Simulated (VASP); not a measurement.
A run of VASP 6.6.1:

File INCAR:

```
SYSTEM = BaB3
PREC = Accurate ; ENCUT = 500
EDIFF = 1E-7 ; ISMEAR = 0
SIGMA = 0.1 ; LREAL = .FALSE.
LASPH = .TRUE. ; NELM = 120
ALGO = Normal ; ISIF = 3
LWAVE = .FALSE. ; LCHARG = .FALSE.
GGA = PE ; IBRION = 2
NSW = 90 ; EDIFFG = -0.04
GGA_COMPAT = .FALSE. ; NELMIN = 4
```

Contents of KPOINTS:

```
regular mesh
0
G
  4 4 4
  0 0 0
```

The input POSCAR:

```
BaB3
1.0
    4.1622559709      0.0000000000      0.0000000000
    0.0000000000      4.1622559709      0.0000000000
    0.0000000000      0.0000000000      4.1622559709
Ba B
1 3
Direct
    0.0000000000      0.0000000000      0.0000000000
    0.5000000000      0.0000000000      0.0000000000
    0.0000000000      0.5000000000      0.0000000000
    0.0000000000      0.0000000000      0.5000000000
```

Potentials or basis: VASP PAW PBE potentials, release 64 (Ba_sv, B).

Command:

```sh
$ cat potpaw_PBE.64/Ba_sv/POTCAR potpaw_PBE.64/B/POTCAR > POTCAR
$ mpirun -np 1 vasp_std > vasp.out
```

Hardware: 1 thread of Intel Xeon 8481C, with other jobs on the host.

How long does it take, and how much memory?

It took 36 s on 1 thread of Intel Xeon 8481C, on a shared host, peak memory 0.17 GiB. Counts: scf iterations 79, k points 10, ion steps 6.
